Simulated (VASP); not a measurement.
Te, 1 atom in the cell. The structure is cubic, space group Pm-3m (No. 221). The conventional cell has a = 3.263 Å, b = 3.263 Å, c = 3.263 Å, α = 90.00°, β = 90.00°, γ = 90.00°. Te (site symmetry m-3m) has 6 Te at 3.26 Å within 4.3 Å. This isn't the form of Te at room conditions, which is trigonal, of chains.

| Quantity | Value |
| --- | --- |
| Program | VASP 6.6.1 |
| Task | electric field gradients |
| Functional | PBE |
| Potentials or basis | VASP PAW PBE potentials, release 64 (Te) |
| Cutoff | 400 eV |
| k mesh | 11 × 11 × 11 |
| Occupations | fermi-dirac, width 0.03 eV |
| Spin | no spin polarisation |
| Dipole correction | no |
| Further INCAR settings | ALGO = Normal; EDIFF = 1e-08; NBANDS = 9 |

Potentials or basis: VASP PAW PBE potentials, release 64 (Te).

The run is started by

```sh
$ cat potpaw_PBE.64/Te/POTCAR > POTCAR
$ mpirun -np 1 vasp_std > vasp.out
```

Hardware: 1 thread of Intel Xeon 8259CL (shared host).

Estimate the wall time of this run.

It took 15 s on 1 thread of Intel Xeon 8259CL, with other jobs on the host, peak memory 0.11 GiB. Counts: scf iterations 14, k points 56.
